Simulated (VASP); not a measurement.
# Li15Nb16HO48 (a cell with a defect) in VASP: single point with PBE

Aim: the single point of Li15Nb16HO48 (a cell with a defect) with PBE.

Everything below comes from runs of VASP 6.6.1. Logs are shortened: lines on timing, memory, paths and dates and some standing lists are left out, and cuts for length are marked.

**1. The cell of the first run**

The cell holds a defect, 80 atoms: a = 10.989 Å, b = 10.989 Å, c = 10.989 Å, α = 55.87°, β = 55.87°, γ = 55.87°.

**2. Single point, PBE**

File INCAR:

```
SYSTEM = Li15Nb16HO48
  PREC = Accurate
  ENCUT = 650
  EDIFF = 1E-6
  ISMEAR = 0
  SIGMA = 0.01
  LREAL = Auto
  LASPH = .TRUE.
  NELM = 120
  ALGO = Normal
  ISIF = 2
  LWAVE = .FALSE.
  LCHARG = .TRUE.
  GGA = PE
  LELF = .TRUE.
  LVHAR = .TRUE.
  ISYM = 0
  NBANDS = 317
  GGA_COMPAT = .FALSE.
```

File KPOINTS:

```
Automatic mesh
0
G
  1 1 1
  0 0 0
```

File POSCAR:

```
Li15Nb16HO48
1.0
    5.1480000000      2.9721990000      9.2420000000
   -5.1480000000      2.9721990000      9.2420000000
    0.0000000000     -5.9443980000      9.2420000000
H O Nb Li
1 48 16 15
Direct
    0.1234928600      0.0239415400      0.2194749500
    0.1079780000      0.9379580000      0.2963850000
    0.8019760000      0.1109930000      0.4349920000
    0.9330530000      0.8057420000      0.6047520000
    0.0490280000      0.1832850000      0.3684070000
    0.8583400000      0.0540410000      0.1841150000
    0.9233200000      0.3102330000      0.1096970000
    0.1787810000      0.8601300000      0.5549610000
    0.0515920000      0.6833460000      0.3611990000
    0.8558310000      0.0530480000      0.6885880000
    0.1809670000      0.8597870000      0.0548450000
    0.6801900000      0.8574850000      0.5551830000
    0.3621370000      0.0502990000      0.1886010000
    0.2966440000      0.6128480000      0.4369660000
    0.4295630000      0.8014640000      0.1132000000
    0.3089520000      0.1035220000      0.9301910000
    0.5530770000      0.1798200000      0.3609400000
    0.1844860000      0.3640780000      0.0543230000
    0.6032640000      0.4323410000      0.3068160000
    0.6809510000      0.3585370000      0.5563380000
    0.0518300000      0.1815390000      0.8615780000
    0.6105200000      0.9314770000      0.8041920000
    0.8573280000      0.5528230000      0.6836740000
    0.6795360000      0.3603740000      0.0545260000
    0.9296720000      0.8040000000      0.1102620000
    0.3579710000      0.5507080000      0.1851240000
    0.3017180000      0.1093030000      0.4350380000
    0.0523530000      0.6798340000      0.8608810000
    0.8582710000      0.5523890000      0.1837030000
    0.6079600000      0.9305390000      0.3060190000
    0.4289340000      0.3041760000      0.6107490000
    0.9288080000      0.3027810000      0.6149090000
    0.5516200000      0.6803020000      0.3621990000
    0.1079880000      0.4301440000      0.8073890000
    0.3580490000      0.5529400000      0.6841100000
    0.8027120000      0.6085510000      0.4325700000
    0.8027530000      0.6118260000      0.9308120000
    0.1073230000      0.4306900000      0.3077070000
    0.1055190000      0.9326850000      0.8057150000
    0.7988350000      0.1109210000      0.9370620000
    0.1804500000      0.3593280000      0.5555630000
    0.5500050000      0.1828240000      0.8631100000
    0.3572520000      0.0528890000      0.6838900000
    0.4286740000      0.8028260000      0.6117180000
    0.5512500000      0.6823530000      0.8623120000
    0.6785820000      0.8580760000      0.0559940000
    0.4299980000      0.3033870000      0.1134070000
    0.3004430000      0.6110010000      0.9346600000
    0.6051600000      0.4335830000      0.8056450000
    0.9966576000      0.0045642000      0.5047960000
    0.2625620000      0.7294340000      0.2487390000
    0.7490470000      0.2506940000      0.2535740000
    0.9998499900      0.9994645700      0.0036636000
    0.7515560000      0.7522960000      0.7506000000
    0.2491590000      0.2489720000      0.2528880000
    0.4939750000      0.0035489000      0.0062087000
    0.0036107000      0.4935510000      0.0054981000
    0.9998839700      0.5007520000      0.5023840000
    0.4983810000      0.9991984900      0.5033380000
    0.2463340000      0.7505460000      0.7541050000
    0.7505370000      0.2471360000      0.7548590000
    0.2484710000      0.2480940000      0.7559380000
    0.5004210000      0.4981580000      0.5043330000
    0.7481510000      0.7504430000      0.2518050000
    0.5051990000      0.4985060000      0.9937471000
    0.8904880000      0.8905040000      0.3929410000
    0.1366160000      0.6421630000      0.6465750000
    0.6360230000      0.1403970000      0.6456000000
    0.3888070000      0.8883960000      0.3960630000
    0.8895630000      0.3938350000      0.3931490000
    0.3912510000      0.8934630000      0.8905420000
    0.8905780000      0.3930340000      0.8933560000
    0.1355020000      0.6374120000      0.1414600000
    0.6373580000      0.1399700000      0.1472250000
    0.8883080000      0.8848930000      0.8965050000
    0.1405500000      0.1408630000      0.6432770000
    0.3930500000      0.3795960000      0.3986890000
    0.6412990000      0.6435260000      0.6383470000
    0.6448840000      0.6407480000      0.1408040000
    0.3894580000      0.3913450000      0.8924440000
```

Potentials or basis: VASP PAW PBE potentials, release 64 (H, O, Nb_sv, Li_sv).

Run with:

```bash
$ cat potpaw_PBE.64/H/POTCAR potpaw_PBE.64/O/POTCAR potpaw_PBE.64/Nb_sv/POTCAR potpaw_PBE.64/Li_sv/POTCAR > POTCAR
$ mpirun -np 1 vasp_gam > vasp.out
```

OUTCAR:

```text
SYSTEM = Li15Nb16HO48
   PREC = Accurate
   ENCUT = 650
   EDIFF = 1E-6
   ISMEAR = 0
   LREAL = Auto
   LASPH = .TRUE.
   NELM = 120
   ISIF = 2
   GGA = PE
   ISYM = 0

 ion  position               nearest neighbor table
   1  0.123  0.024  0.219-   2 0.87
   2  0.108  0.938  0.296-   1 0.87  51 2.10  50 2.24  66 2.25
   3  0.802  0.111  0.435-  52 1.88  68 2.06  50 2.14  66 2.27
   4  0.933  0.806  0.605-  54 1.89  67 2.04  50 2.15  66 2.19
   5  0.049  0.183  0.368-  50 1.85  70 2.03  55 2.14
   6  0.858  0.054  0.184-  53 1.88  66 2.05  52 2.15  74 2.25
   7  0.923  0.310  0.110-  52 1.86  57 2.10  72 2.18
   8  0.179  0.860  0.555-  50 1.88  69 2.04  60 2.16  67 2.23
   9  0.052  0.683  0.361-  58 1.88  66 2.03  51 2.14
  10  0.856  0.053  0.689-  50 1.88  75 2.05  61 2.11  68 2.27
  11  0.181  0.860  0.055-  53 1.87  71 2.07  51 2.16
  12  0.680  0.857  0.555-  59 1.88  66 2.06  54 2.16  78 2.20
  13  0.362  0.050  0.189-  56 1.86  69 2.02  55 2.12
  14  0.297  0.613  0.437-  51 1.85  67 2.04  63 2.19
  15  0.430  0.801  0.113-  51 1.86  79 2.08  56 2.17  71 2.26
  16  0.309  0.104  0.930-  62 1.86  56 2.10  71 2.16
  17  0.553  0.180  0.361-  59 1.88  77 1.99  52 2.15  74 2.20
  18  0.184  0.364  0.054-  57 1.85  80 2.00  55 2.12
  19  0.603  0.432  0.307-  52 1.89  79 2.08  63 2.15  77 2.22
  20  0.681  0.359  0.556-  63 1.87  70 2.06  61 2.16  68 2.26
  21  0.052  0.182  0.862-  53 1.88  72 2.06  62 2.13  76 2.23
  22  0.611  0.931  0.804-  54 1.87  68 2.02  56 2.20  71 2.24
  23  0.857  0.553  0.684-  58 1.88  72 2.05  54 2.17  78 2.23
[... 47 lines left out ...]
  71  0.391  0.893  0.891-  43 2.03  45 2.05  11 2.07  16 2.16  22 2.24  15 2.26
  72  0.891  0.393  0.893-  23 2.05  24 2.06  21 2.06   7 2.18  34 2.21  37 2.22
  73  0.136  0.637  0.141-  48 2.02  38 2.02  25 2.03
  74  0.637  0.140  0.147-  30 2.03  47 2.04  40 2.04  17 2.20   6 2.25  24 2.25
  75  0.888  0.885  0.897-  46 2.03  28 2.03  10 2.05  25 2.22  39 2.26
  76  0.141  0.141  0.643-  27 2.04  39 2.05  32 2.05  43 2.22  21 2.23  41 2.23
  77  0.393  0.380  0.399-  17 1.99  41 2.03  26 2.11  31 2.18  19 2.22
  78  0.641  0.644  0.638-  36 2.03  44 2.05  49 2.08  12 2.20  23 2.23  45 2.28
  79  0.645  0.641  0.141-  37 2.04  15 2.08  19 2.08  46 2.19  29 2.20  33 2.25
  80  0.389  0.391  0.892-  18 2.00  42 2.03  35 2.04  49 2.22  48 2.26  47 2.26

IMPORTANT INFORMATION: All symmetrisations will be switched off!
NOSYMM: (Re-)initialisation of all symmetry stuff for point group C_1.

----------------------------------------------------------------------------------------

                                     Primitive cell

  volume of cell :     848.4644

  direct lattice vectors                    reciprocal lattice vectors
     5.148000000  2.972199000  9.242000000     0.097125097  0.056075204  0.036067229
    -5.148000000  2.972199000  9.242000000    -0.097125097  0.056075204  0.036067229
     0.000000000 -5.944398000  9.242000000     0.000000000 -0.112150409  0.036067229

  length of vectors
    10.988650276 10.988650276 10.988650126     0.117807292  0.117807292  0.117807297

  position of ions in fractional coordinates (direct lattice)
     0.123492860  0.023941540  0.219474950
     0.107978000  0.937958000  0.296385000
     0.801976000  0.110993000  0.434992000
     0.933053000  0.805742000  0.604752000
     0.049028000  0.183285000  0.368407000
     0.858340000  0.054041000  0.184115000
[... 72 lines left out ...]
     0.644884000  0.640748000  0.140804000
     0.389458000  0.391345000  0.892444000

  ion indices of the primitive-cell ions
   primitive index   ion index
                 1           1
                 2           2
                 3           3
                 4           4
                 5           5
                 6           6
[... 72 lines left out ...]
                79          79
                80          80

----------------------------------------------------------------------------------------

 KPOINTS: Automatic mesh

Automatic generation of k-mesh.
 Grid dimensions read from file:
 generate k-points for:    1    1    1

 Generating k-lattice:

  Cartesian coordinates                     Fractional coordinates (reciprocal lattice)
     0.097125097  0.056075204  0.036067229     1.000000000 -0.000000000  0.000000000
    -0.097125097  0.056075204  0.036067229    -0.000000000  1.000000000  0.000000000
     0.000000000 -0.112150409  0.036067229     0.000000000  0.000000000  1.000000000

  Length of vectors
     0.117807292  0.117807292  0.117807297

  Shift w.r.t. Gamma in fractional coordinates (k-lattice)
     0.000000000  0.000000000  0.000000000

 Subroutine IBZKPT returns following result:
 ===========================================

 Found      1 irreducible k-points:

 Following reciprocal coordinates:
            Coordinates               Weight
  0.000000  0.000000  0.000000      1.000000
   k-points           NKPTS =      1   k-points in BZ     NKDIM =      1   number of bands    NBANDS=    317
   number of dos      NEDOS =    301   number of ions     NIONS =     80
   total plane-waves  NPLWV = 884736
   dimension x,y,z NGX =    96 NGY =   96 NGZ =   96
   dimension x,y,z NGXF=   192 NGYF=  192 NGZF=  192
   ions per type =               1  48  16  15
   NGX,Y,Z   is equivalent  to a cutoff of  14.52, 14.52, 14.52 a.u.
   NGXF,Y,Z  is equivalent  to a cutoff of  29.05, 29.05, 29.05 a.u.
 SYSTEM =  Li15Nb16HO48
   PREC   = accura    normal or accurate (medium, high low for compatibility)
   ISTART =      0    job   : 0-new  1-cont  2-samecut
   ICHARG =      2    charge: 1-file 2-atom 10-const
   ISPIN  =      1    spin polarized calculation?
   LNONCOLLINEAR =      F non collinear calculations
   LSORBIT =      F    spin-orbit coupling
   LASPH  =      T    aspherical Exc in radial PAW
   ENCUT  =  650.0 eV  47.77 Ry    6.91 a.u.  22.84 22.84 22.84*2*pi/ulx,y,z
   NELM   =    120;   NELMIN=  2; NELMDL= -5     # of ELM steps
   EDIFF  = 0.1E-05   stopping-criterion for ELM
   LREAL  =      T    real-space projection
   EDIFFG = 0.1E-04   stopping-criterion for IOM
   NSW    =      0    number of steps for IOM
   IBRION =     -1    ionic relax: 0-MD 1-quasi-New 2-CG
   NFREE  =      0    steps in history (QN), initial steepest desc. (CG)
   ISIF   =      2    stress and relaxation
   ISYM   =      0    0-nonsym 1-usesym 2-fastsym
   POTIM  = 0.5000    time-step for ionic-motion
   TEBEG  =    0.0;   TEEND  =   0.0 temperature during run
   PSTRESS=    0.0 pullay stress
   NELECT =     542.0000    total number of electrons
   NUPDOWN=      -1.0000    fix difference up-down
   EMIN   =  10.00;   EMAX   =-10.00  energy-range for DOS
   EFERMI =   0.00;   METHOD = LEGACY
   ISMEAR =     0;   SIGMA  =   0.01  broadening in eV -4-tet -1-fermi 0-gaus
   EFERMI_NEDOS =   21; number of points for ismear=-14 and -15
   IALGO  =     38    algorithm
   IMIX   =      4    mixing-type and parameters
     AMIX     =   0.40;   BMIX     =  1.00
     AMIX_MAG =   1.60;   BMIX_MAG =  1.00
  volume/ion in A,a.u.               =      10.61        71.57
  Fermi-wavevector in a.u.,A,eV,Ry     =   1.409927  2.664376 27.046953  1.987895
  Thomas-Fermi vector in A             =   2.531933
   LORBIT       =      0    0 simple, 1 ext, 2 COOP (PROOUT), +10 PAW based schemes
   GGA     = PE    functional components
   LHFCALC =     F    Hartree Fock is set to
   AEXX    =    0.0000 exact exchange contribution
   IVDW    =     0    specifies the selected vdW correction
   LEPSILON=     F    determine dielectric tensor
   LRPA    =     F    only Hartree local field effects (RPA)
 non-spin polarized calculation
 Gauss-broadening in eV      SIGMA  =   0.01
  energy-cutoff  :      650.00
  volume of cell :      848.46
 maximum number of plane-waves:     15986
 NGX is ok and might be reduce to    90
   NGX = 45   NGY = 45   NGZ = 45

 number of electron     542.0000001 magnetization

 Free energy of the ion-electron system (eV)
  ---------------------------------------------------
  ext. energy  EPLUGINS =         0.00000000
  ---------------------------------------------------
  free energy    TOTEN  =      -638.74887959 eV

  energy without entropy =     -638.74887959  energy(sigma->0) =     -638.74887959

 E-fermi :   3.5985     XC(G=0): -10.7864

 val. band max:        3.5048673763   @ k =   0.0000   0.0000   0.0000
 cond. band min:       7.0096154702   @ k =   0.0000   0.0000   0.0000
 fundamental gap:      3.5047480939
 Fermi energy:         3.5984860017

 k-point     1 :       0.0000    0.0000    0.0000
  band No.  band energies     occupation
      1     -50.9077      2.00000
      2     -50.8343      2.00000
      3     -50.7781      2.00000
      4     -50.7018      2.00000
      5     -50.6849      2.00000
      6     -50.6803      2.00000
[... 275 lines left out ...]
    282       7.4347      0.00000
    283       7.5114      0.00000
 [bands above 283 left out]

------------------------ aborting loop because EDIFF is reached ----------------------------------------

  FORCE on cell =-STRESS in cart. coord.  units (eV):
  Direction    XX          YY          ZZ          XY          YZ          ZX
  --------------------------------------------------------------------------------------
  -------------------------------------------------------------------------------------
  Total       14.6701637     16.3109138     18.2238854     -2.0424128     -0.2686571     -0.3318621
  in kB       27.7020498     30.8003207     34.4126344     -3.8567409     -0.5073121     -0.6266638
  external PRESSURE =      30.9716683 kB  Pullay stress =       0.0000000 kB

 VOLUME and BASIS-vectors are now :
 -----------------------------------------------------------------------------
  energy-cutoff  :      650.00
  volume of cell :      848.46
      direct lattice vectors                 reciprocal lattice vectors
     5.148000000  2.972199000  9.242000000     0.097125097  0.056075204  0.036067229
    -5.148000000  2.972199000  9.242000000    -0.097125097  0.056075204  0.036067229
     0.000000000 -5.944398000  9.242000000     0.000000000 -0.112150409  0.036067229

 POSITION                                       TOTAL-FORCE (eV/Angst)
 -----------------------------------------------------------------------------------
      0.51249     -0.86644      3.39098        -3.060020      6.758281      1.661803
     -4.27274      1.34690     12.40573         3.039415     -6.597914     -1.664303
      3.55718      0.12776     12.45786         0.026115      0.000207      0.028841
      0.65540      1.57316     21.65906        -0.017863     -0.004317      0.011935
     -0.69116     -1.49948      5.55185         0.038774      0.035158     -0.042127
      4.14053      1.61733     10.13382        -0.015305      0.002475     -0.015475
[... 72 lines left out ...]
      0.02129      2.98416     13.18312         0.009012     -0.000885      0.004790
     -0.00971     -2.98434     15.46415        -0.003439     -0.000021      0.001092
 -----------------------------------------------------------------------------------
    total drift:                               -0.011514     -0.013834     -0.007119

  FREE ENERGIE OF THE ION-ELECTRON SYSTEM (eV)
  ---------------------------------------------------
  free  energy   TOTEN  =      -638.7488795941 eV

  energy  without entropy=     -638.7488795941  energy(sigma->0) =     -638.74887959
```

Wall time 33 min (1 thread of Intel Xeon 8259CL, shared host); peak memory 1.7 GiB.

Results:

| Quantity | Value |
| --- | --- |
| Free energy | -638.7489 eV |
| Pressure | 3.1 GPa |
| Largest force | 7.603 eV/Å |
| Band gap on the k mesh | 3.50 eV |

Forces in eV/Å, atoms in the order of the input:
```
H   -3.060  6.758  1.662
O    3.039 -6.598 -1.664
O    0.026  0.000  0.029
O   -0.018 -0.004  0.012
O    0.039  0.035 -0.042
O   -0.015  0.002 -0.015
O   -0.070 -0.010  0.018
O   -0.023  0.005  0.010
O   -0.007  0.037  0.056
O    0.008  0.018  0.000
O    0.013 -0.014 -0.015
O   -0.003 -0.008  0.008
O   -0.030 -0.042 -0.007
O    0.018  0.009  0.001
O   -0.037 -0.046  0.006
O    0.036  0.081  0.026
O    0.006 -0.011 -0.003
O    0.006 -0.018  0.023
O   -0.009 -0.008  0.017
O   -0.001 -0.008  0.011
O    0.008  0.009 -0.009
O    0.006 -0.012  0.013
O    0.001  0.015  0.002
O   -0.020 -0.002 -0.002
O   -0.011 -0.015 -0.007
O   -0.016  0.005  0.041
O   -0.006  0.015 -0.009
O    0.007  0.006  0.008
O   -0.007  0.005  0.011
O    0.003 -0.009  0.004
O   -0.008  0.016  0.016
O   -0.007  0.008  0.007
O    0.004  0.003  0.007
O   -0.007 -0.005  0.015
O   -0.004  0.008  0.008
O    0.007  0.007  0.009
O   -0.005  0.013  0.005
O    0.017 -0.011 -0.004
O    0.012 -0.001 -0.006
O   -0.008  0.016 -0.007
O   -0.022  0.006 -0.008
O    0.018 -0.014  0.006
O    0.007  0.019 -0.005
O   -0.010 -0.001  0.004
O    0.012 -0.005  0.008
O   -0.013 -0.010  0.002
O   -0.010 -0.016 -0.005
O    0.008  0.010  0.006
O    0.011 -0.011  0.006
Nb   0.005 -0.284  0.004
Nb   0.030  0.030 -0.117
Nb   0.056  0.058 -0.026
Nb   0.008 -0.011  0.078
Nb   0.005  0.003 -0.024
Nb  -0.011  0.037  0.031
Nb  -0.014  0.079 -0.071
Nb   0.011 -0.015 -0.062
Nb   0.010 -0.030 -0.024
Nb   0.000 -0.001 -0.008
Nb  -0.001 -0.011 -0.011
Nb  -0.011 -0.007 -0.012
Nb   0.024 -0.076 -0.002
Nb   0.007 -0.008 -0.039
Nb   0.007  0.011 -0.016
Nb   0.007  0.005 -0.022
Li  -0.015  0.007  0.002
Li   0.002 -0.002  0.001
Li  -0.004  0.001  0.000
Li   0.011 -0.005  0.013
Li  -0.012  0.001  0.003
Li  -0.015 -0.001  0.005
Li   0.010 -0.004  0.006
Li  -0.006  0.005  0.004
Li   0.005  0.001  0.009
Li   0.001 -0.001  0.004
Li   0.000 -0.008  0.010
Li   0.002 -0.001  0.006
Li  -0.002  0.001  0.003
Li   0.009 -0.001  0.005
Li  -0.003  0.000  0.001
```

Caveat: the k points lie up to 0.74 Å⁻¹ apart.
